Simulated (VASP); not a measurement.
SrErAs3, 5 atoms in the cell. It takes space group P6/mmm (No. 191, hexagonal). Conventional cell: a = 5.854 Å, b = 5.854 Å, c = 6.209 Å, α = 90.00°, β = 90.00°, γ = 120.00°. Sr (site symmetry 6/mmm) has 6 As at 2.93 Å and 2 Er at 3.10 Å within 3.9 Å. Within 4.1 Å of Er (site symmetry 6/mmm) lie 2 Sr at 3.10 Å. Within 3.9 Å of As (site symmetry mmm) lie 2 Sr at 2.93 Å and 4 As at 2.93 Å. The cell was generated, and may not be a known phase.

| Item | Value |
| --- | --- |
| Program | VASP 6.6.1 |
| Task | single point |
| Functional | PBE |
| Potentials or basis | VASP PAW PBE potentials, release 64 (Sr_sv, Er_3, As), 4f in core |
| Cutoff | 500 eV |
| k mesh | 6 × 6 × 4 |
| Occupations | gaussian, width 0.1 eV |
| Spin | no spin polarisation |
| Dipole correction | no |
| Further INCAR settings | ALGO = Normal; EDIFF = 1e-06; NBANDS = 25 |

Potentials or basis: VASP PAW PBE potentials, release 64 (Sr_sv, Er_3, As), 4f in core.

The run is started by

```bash
$ cat potpaw_PBE.64/Sr_sv/POTCAR potpaw_PBE.64/Er_3/POTCAR potpaw_PBE.64/As/POTCAR > POTCAR
$ mpirun -np 1 vasp_std > vasp.out
```

Hardware: 1 thread of Intel(R) Xeon(R) 6975P-C (Granite Rapids), with other jobs on the host.

Question: Estimate the wall time of this run.

Answer: Run time: 80 s on 1 thread of Intel(R) Xeon(R) 6975P-C (Granite Rapids) (shared host), peak memory 0.37 GiB. Counts: scf iterations 16, k points 21.
